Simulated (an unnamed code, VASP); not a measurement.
# Fe in VASP and in the unnamed code

```xyz
3
Lattice="4.3580 0.0000 0.0000 -2.1790 3.7742 0.0000 0.0000 0.0000 2.4727" Properties=species:S:1:pos:R:3 pbc="T T T"
Fe    4.3580    0.0000    0.0000
Fe    0.0000    2.5161    1.2364
Fe    2.1790    1.2581    1.2364
```

Alike in both runs: task single point; functional BLYP; k mesh 10 × 10 × 15; occupations fermi-dirac, width 0.05 eV; collinear spin.

|  | VASP | unnamed code |
| --- | --- | --- |
| version | VASP 6.6.1 | unnamed code |
| potentials or method | VASP PAW PBE potentials, release 64 (Fe) | plane waves (420 eV) with PAW, scalar-relativistic |
| plane-wave cutoff (eV) | 520 | 420 |
| valence electrons in the cell | 24 | 48 |

VASP gave:

| Quantity | Value |
| --- | --- |
| pressure (GPa) | -8.2 |
| traceless stress, the component that is largest in VASP (GPa) | -0.02 |
| net moment per atom (μB) | 2.67 |
| size of the moment on the site where the two differ most (μB) | 2.69 |

Question: Which values does the unnamed code return?

Answer: Pressure (GPa): -8.3; traceless stress, the component that is largest in VASP (GPa): 0.08; net moment per atom (μB): 2.67; size of the moment on the site where the two differ most (μB): 2.72.

VASP's potentials were made for PBE, not for BLYP. Site moments also hang on the region over which each program counts them. VASP's potentials hold 24 valence electrons a cell and the unnamed code's 48, so a difference there can come from the potentials and not from the codes.

Cost of the runs:

- unnamed code: 20 s of wall time on 2 threads of an Arm Neoverse V1.

Each run was timed once on a host shared with other jobs, which can slow it. A time includes anything else that the run computed. The unnamed code was a development build.
